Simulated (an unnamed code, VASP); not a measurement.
# One calculation of Mg3Sb2, two programs

```
CELL_PARAMETERS angstrom
4.55153 0.00000 0.00000
-2.27577 3.94174 0.00000
0.00000 0.00000 7.18514
ATOMIC_POSITIONS crystal
Mg 0.33333 0.66667 0.63247
Mg 0.66667 0.33333 0.36753
Mg 0.00000 0.00000 0.00000
Sb 0.33333 0.66667 0.22421
Sb 0.66667 0.33333 0.77579
```

Alike in both runs: functional PBEsol; k mesh 12 × 12 × 6; occupations gaussian, width 0.01 eV; no spin polarisation.

The unnamed code relaxed the structure, and its values are those at the end. VASP's run is a single point on that final structure, the one shown.

|  | VASP | unnamed code |
| --- | --- | --- |
| version | VASP 6.6.1 | unnamed code |
| potentials or method | VASP PAW PBE potentials, release 64 (Mg, Sb) | scalar-relativistic, plane waves, PAW |
| plane-wave cutoff (eV) | 600 | 420 |
| valence electrons in the cell | 16 | 60 |

```csv
,VASP,unnamed code,unnamed code less VASP
gap on the k mesh at the Fermi level (eV),0.09,0.11,+0.020
least direct gap on the mesh (eV),1.10,1.09,-0.007
pressure (GPa),0.1,0.0,-0.13
rms of the force components (eV/Å),0.007,0.001,-0.0061
```

VASP's potentials were made for PBE, not for PBEsol. VASP's potentials hold 16 valence electrons a cell and the unnamed code's 60, so a difference there can come from the potentials and not from the codes.

Neither program's run includes spin-orbit coupling.

How long it took:

- unnamed code: 82 s of wall time on 2 threads of an Arm Neoverse V1, started by `dft run input.yaml --threads 2 --pin off --max-ram 7168MiB --backend cpu --events-out ev --progress --plain --runs-dir out`.

Each run was timed once on a shared host, so it is rough. The unnamed code's time covers its whole relaxation, of 5 steps. The unnamed code was a development build. These times show the scale of the cost.
